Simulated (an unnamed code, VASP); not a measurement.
## PbS2 in VASP and in the unnamed code

The input INCAR:

```
SYSTEM = PbS2
PREC     = Accurate       ! precision mode
ENCUT    = 520            ! plane-wave cutoff, eV
EDIFF    = 1E-6           ! SCF threshold, eV
ISMEAR   = -1             ! smearing method
SIGMA    = 0.02           ! smearing width, eV
LREAL    = .FALSE.        ! projectors in reciprocal space
LASPH    = .TRUE.         ! aspherical terms in the spheres
NELM     = 100            ! most SCF steps
ALGO     = Normal         ! electronic algorithm
ISIF     = 2              ! what is computed and relaxed
LWAVE    = .FALSE.        ! write WAVECAR
LCHARG   = .FALSE.        ! write CHGCAR
GGA      = PE             ! functional
NBANDS   = 35             ! bands
```

The input KPOINTS:

```
Automatic mesh
0
G
  4 4 6
  0 0 0
```

POSCAR

```
PbS2
1.0
    6.3449694180      0.0000000000      0.0000000000
    0.0000000000      6.3449694180      0.0000000000
    0.0000000000      0.0000000000      3.9930753184
Pb S
2 4
Direct
    0.0000000000      0.0000000000      0.0000000000
    0.5000000000      0.5000000000      0.5000000000
    0.3057980111      0.3057980111      0.0000000000
    0.1942019889      0.8057980111      0.5000000000
    0.8057980111      0.1942019889      0.5000000000
    0.6942019889      0.6942019889      0.0000000000
```

Input for the unnamed code:

```yaml
crystal:
  lattice:
    - [6.344969418, 0.0, 0.0]
    - [0.0, 6.344969418, 0.0]
    - [0.0, 0.0, 3.9930753184]
  atoms:
    - { symbol: Pb, position: [0.0, 0.0, 0.0] }
    - { symbol: Pb, position: [0.5, 0.5, 0.5] }
    - { symbol: S, position: [0.3057980111, 0.3057980111, 0.0] }
    - { symbol: S, position: [0.1942019889, 0.8057980111, 0.5] }
    - { symbol: S, position: [0.8057980111, 0.1942019889, 0.5] }
    - { symbol: S, position: [0.6942019889, 0.6942019889, 0.0] }
kpoints:
  mp_grid: { grid: [4, 4, 6] }
hamiltonian:
  xc: pbe
scf:
  occupations: { method: fermi_dirac, width: 0.02 }
  n_extra_bands: 5
output:
  forces: true
  stress: true
  eigenvalues: true
```

Alike in both runs: task single point; functional PBE; k mesh 4 × 4 × 6; occupations fermi-dirac, width 0.02 eV; no spin polarisation.

|  | VASP | unnamed code |
| --- | --- | --- |
| version | VASP 6.6.1 | unnamed code |
| potentials or method | VASP PAW PBE potentials, release 64 (Pb_d, S) | plane waves, PAW |
| plane-wave cutoff (eV) | 520 | 420 |
| valence electrons in the cell | 52 | 52 |

|  | VASP | unnamed code | unnamed code less VASP |
| --- | --- | --- | --- |
| pressure (GPa) | 1.4 | 1.5 | +0.08 |
| traceless stress, the component that is largest in VASP (GPa) | 0.13 | 0.17 | +0.041 |
| rms of the force components (eV/Å) | 0.026 | 0.028 | +0.0025 |

Atom by atom the forces differ by 0.003 eV/Å (rms over components).

Neither program's run includes spin-orbit coupling.

Cost of the runs:

|  | VASP | unnamed code |
| --- | --- | --- |
| wall time | not given | 3.5 s |
| run on | 1 core | 2 threads |
| processor | Intel Xeon Platinum 8488C (Sapphire Rapids) | Arm Neoverse V2 |
| launch command | `mpirun -np 1 vasp_std > vasp.out` | `dft run input.yaml --threads 2 --pin off --max-ram 3686MiB --backend cpu --events-out ev --progress --plain --runs-dir out` |

Each run was timed once on a host shared with other jobs, which can slow it. A time includes anything else that the run computed. The unnamed code was a development build.
